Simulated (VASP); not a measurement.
MgSe:

```
Se Mg
1.0
     0.00000    2.96893    2.96893
     2.96893    0.00000    2.96893
     2.96893    2.96893    0.00000
Se Mg
1 1
Direct
  0.75000 0.75000 0.75000
  0.00000 0.00000 0.00000
```

Program: VASP 6.6.1. Alike in all runs: task single point; potentials or basis VASP PAW PBE potentials, release 64 (Se, Mg); no spin polarisation; cell as given; k mesh 8 × 8 × 8.

Question: Order these runs on this cell by their band gap on the k mesh, lowest first.
A. level r2SCAN+D3(BJ); cutoff (eV) 660; smearing tetrahedron
B. level RPBE; cutoff (eV) 600; smearing gaussian 0.1 eV
C. level PBE; cutoff (eV) 600; smearing gaussian 0.02 eV

Answer: C (2.66 eV), B (2.86 eV), A (3.34 eV).

Run times: 3 timed runs behind this (inputs of 2 atoms) needed 20 to 91 s of wall time each, on one MPI rank of Intel Xeon Platinum 8259CL (Skylake/Cascade Lake). The hosts were shared with other jobs.
